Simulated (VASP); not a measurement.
# ZnO (Cmc2_1) in VASP: notebook, part 2 of 2

VASP 6.6.1.

### 4 Single point, PBEsol

File INCAR:

```
PREC = Accurate ; ENCUT = 600
EDIFF = 1E-6 ; ISMEAR = 0
SIGMA = 0.02 ; LREAL = F
LASPH = T ; NELM = 120
ALGO = Normal ; ISIF = 2
LWAVE = F ; LCHARG = F
GGA = PS ; NBANDS = 46
GGA_COMPAT = F
```

File KPOINTS:

```
Automatic mesh
0
Gamma
  8 6 6
```

File POSCAR:

```
ZnO
1.0
    3.2429241222      0.0000000000      0.0000000000
    0.0000000000      5.1928495591      0.0000000000
    0.0000000000      0.0000000000      5.5997565155
Zn O
4 4
Direct
    0.5000000000      0.0000000000      0.0000000000
    1.0000000000      0.5000000000      0.1666653000
    1.0000000000      0.0000000000      0.4999960000
    0.5000000000      0.5000000000      0.6666614000
    0.5000000000      0.6230000000      0.0000000000
    1.0000000000      0.1230000000      0.1666653000
    1.0000000000      0.6230000000      0.4999960000
    0.5000000000      0.1230000000      0.6666614000
```

Potentials or basis: VASP PAW PBE potentials, release 64 (Zn, O).

The run is started by

```
> cat potpaw_PBE.64/Zn/POTCAR potpaw_PBE.64/O/POTCAR > POTCAR
> mpirun -np 1 vasp_std > vasp.out
```

OUTCAR:

```text
PREC = Accurate
   ENCUT = 600
   EDIFF = 1E-6
   ISMEAR = 0
   LREAL = F
   LASPH = T
   NELM = 120
   ISIF = 2
   GGA = PS

 ion  position               nearest neighbor table
   1  0.500  0.000  0.000-   5 1.96   8 1.97   6 1.98   6 1.98
   2  0.000  0.500  0.167-   6 1.96   7 1.97   5 1.98   5 1.98
   3  0.000  0.000  0.500-   7 1.96   6 1.97   8 1.98   8 1.98
   4  0.500  0.500  0.667-   8 1.96   5 1.97   7 1.98   7 1.98
   5  0.500  0.623  0.000-   1 1.96   4 1.97   2 1.98   2 1.98
   6  0.000  0.123  0.167-   2 1.96   3 1.97   1 1.98   1 1.98
   7  0.000  0.623  0.500-   3 1.96   2 1.97   4 1.98   4 1.98
   8  0.500  0.123  0.667-   4 1.96   1 1.97   3 1.98   3 1.98

  LATTYP: Found a simple orthorhombic cell.
 ALAT       =     3.2429241222
 B/A-ratio  =     1.6012861737
 C/A-ratio  =     1.7267614981

  Lattice vectors:

 A1 = (   3.2429241222,   0.0000000000,   0.0000000000)
 A2 = (   0.0000000000,   5.1928495591,   0.0000000000)
 A3 = (   0.0000000000,   0.0000000000,   5.5997565155)

Analysis of symmetry for initial positions (statically):
=====================================================================
 Subroutine PRICEL returns following result:

  LATTYP: Found a simple monoclinic cell.
 ALAT       =     3.2354801877
 B/A-ratio  =     1.6049702850
 C/A-ratio  =     1.0000119817
 COS(beta)  =    -0.4977026515

  Lattice vectors:

 A1 = (   1.6214620611,   0.0000000000,  -2.7998558587)
 A2 = (   0.0000000000,   5.1928495591,   0.0000000000)
 A3 = (   1.6214620611,   0.0000000000,   2.7999006568)

   2 primitive cells build up your supercell.

 Routine SETGRP: Setting up the symmetry group for a
 simple orthorhombic supercell.

 Subroutine GETGRP returns: Found  4 space group operations
 (whereof  2 operations were pure point group operations)
 out of a pool of  8 trial point group operations.

[... 155 lines left out ...]
  Fermi-wavevector in a.u.,A,eV,Ry     =   1.496288  2.827574 30.461769  2.238877
  Thomas-Fermi vector in A             =   2.608323
   LORBIT       =      0    0 simple, 1 ext, 2 COOP (PROOUT), +10 PAW based schemes
   GGA     = PS    functional components
   LHFCALC =     F    Hartree Fock is set to
   AEXX    =    0.0000 exact exchange contribution
   IVDW    =     0    specifies the selected vdW correction
   LEPSILON=     F    determine dielectric tensor
   LRPA    =     F    only Hartree local field effects (RPA)
 non-spin polarized calculation
 Gauss-broadening in eV      SIGMA  =   0.02
  energy-cutoff  :      600.00
  volume of cell :       94.30
 maximum number of plane-waves:      3174
 NGX is ok and might be reduce to    28
   NGX = 13   NGY = 21   NGZ = 23

 number of electron      72.0000051 magnetization

 Free energy of the ion-electron system (eV)
  ---------------------------------------------------
  ext. energy  EPLUGINS =         0.00000000
  ---------------------------------------------------
  free energy    TOTEN  =       -38.82267464 eV

  energy without entropy =      -38.82267464  energy(sigma->0) =      -38.82267464

 E-fermi :   1.2192     XC(G=0): -11.2365

 val. band max:        1.1335486800   @ k =   0.0000   0.0000   0.0000
 cond. band min:       1.8292164099   @ k =   0.0000   0.0000   0.0000
 fundamental gap:      0.6956677299
 Fermi energy:         1.2191631137

 k-point     1 :       0.0000    0.0000    0.0000
  band No.  band energies     occupation
      1     -16.9856      2.00000
      2     -16.2670      2.00000
      3     -16.2187      2.00000
      4     -16.0346      2.00000
      5      -4.8881      2.00000
      6      -4.7007      2.00000
[... 1165 lines left out ...]
     45      11.7976      0.00000
     46      12.1325      0.00000

 [... further k-points ...]

------------------------ aborting loop because EDIFF is reached ----------------------------------------

  FORCE on cell =-STRESS in cart. coord.  units (eV):
  Direction    XX          YY          ZZ          XY          YZ          ZX
  --------------------------------------------------------------------------------------
  -------------------------------------------------------------------------------------
  Total       -0.2446555      1.4235151      0.0684804      0.0000000      0.0000000      0.0000000
  in kB       -4.1567492     24.1858299      1.1634964      0.0000000      0.0000000      0.0000000
  external PRESSURE =       7.0641924 kB  Pullay stress =       0.0000000 kB

 VOLUME and BASIS-vectors are now :
 -----------------------------------------------------------------------------
  energy-cutoff  :      600.00
  volume of cell :       94.30
      direct lattice vectors                 reciprocal lattice vectors
     3.242924122  0.000000000  0.000000000     0.308363675  0.000000000  0.000000000
     0.000000000  5.192849559  0.000000000     0.000000000  0.192572496  0.000000000
     0.000000000  0.000000000  5.599756516     0.000000000  0.000000000  0.178579193

 POSITION                                       TOTAL-FORCE (eV/Angst)
 -----------------------------------------------------------------------------------
      1.62146      0.00000      0.00000        -0.000000      0.134174      0.021218
      0.00000      2.59642      0.93329         0.000000      0.134174     -0.021218
      0.00000      0.00000      2.79986         0.000000      0.134174      0.021218
      1.62146      2.59642      3.73314        -0.000000      0.134174     -0.021218
      1.62146      3.23515      0.00000         0.000000     -0.134174      0.024406
      0.00000      0.63872      0.93329         0.000000     -0.134174     -0.024406
      0.00000      3.23515      2.79986         0.000000     -0.134174      0.024406
      1.62146      0.63872      3.73314         0.000000     -0.134174     -0.024406
 -----------------------------------------------------------------------------------
    total drift:                                0.000000      0.001746     -0.000668

  FREE ENERGIE OF THE ION-ELECTRON SYSTEM (eV)
  ---------------------------------------------------
  free  energy   TOTEN  =       -38.8226746354 eV

  energy  without entropy=      -38.8226746354  energy(sigma->0) =      -38.82267464
```

stdout:

```text
POSCAR found type information on POSCAR ZnO
 POSCAR found :  2 types and       8 ions
 scaLAPACK will be used
 -----------------------------------------------------------------------------
|                                                                             |
|                                                                             |
|     You enforced a specific xc type in the INCAR file but a different       |
|     I HOPE YOU KNOW WHAT YOU ARE DOING!                                     |
|                                                                             |
 -----------------------------------------------------------------------------

 LDA part: xc-table for (Slater+PW92), standard interpolation
 POSCAR, INCAR and KPOINTS ok, starting setup
 FFT: planning ... GRIDC
 FFT: planning ... GRID_SOFT
 FFT: planning ... GRID
 WAVECAR not read
 entering main loop
```

Wall time 11 min (1 thread of Oxide Virtual Turin-like, shared host); peak memory 0.4 GiB.

Results:

```
Free energy            : -38.8227 eV
Pressure               : 0.7 GPa
Largest force          : 0.136 eV/Å
Band gap on the k mesh : 0.70 eV
```

Forces in eV/Å, atoms in the order of the input:
```
Zn   0.000  0.134  0.021
Zn   0.000  0.134 -0.021
Zn   0.000  0.134  0.021
Zn   0.000  0.134 -0.021
O    0.000 -0.134  0.024
O    0.000 -0.134 -0.024
O    0.000 -0.134  0.024
O    0.000 -0.134 -0.024
```

Stress tensor (GPa, compression positive):
```
-0.42  0.00  0.00
 0.00  2.42  0.00
 0.00  0.00  0.12
```

Caveat: semilocal functionals underestimate gaps, and a narrow one can read as zero; the PAW data sets were made with another functional, which shifts forces and pressure a little.

### 5 Summary

```tsv
cell	k mesh	smearing	gap on the mesh (eV)	pressure (GPa)	largest force (eV/Å)
a = 3.243, b = 5.193, c = 5.600 Å, 8 atoms, atomic positions A	6 × 4 × 4	gaussian 0.1 eV	0.69	0.7	0.14
a = 3.243, b = 5.193, c = 5.596 Å, 8 atoms, atomic positions B	8 × 6 × 6	gaussian 0.02 eV	0.69	0.7	-
a = 3.243, b = 5.193, c = 5.600 Å, 8 atoms, atomic positions A	8 × 6 × 6	gaussian 0.02 eV	0.70	0.7	0.14
```

Alike in all rows: task single point; level PBEsol; potentials or basis VASP PAW PBE potentials, release 64 (Zn, O); no spin polarisation; cutoff (eV) 600.

Caveats: semilocal functionals underestimate gaps, and a narrow one can read as zero; the PAW data sets were made with another functional, which shifts forces and pressure a little.

Total energies depend on the potentials used, so only differences within one code and one set of settings carry meaning.
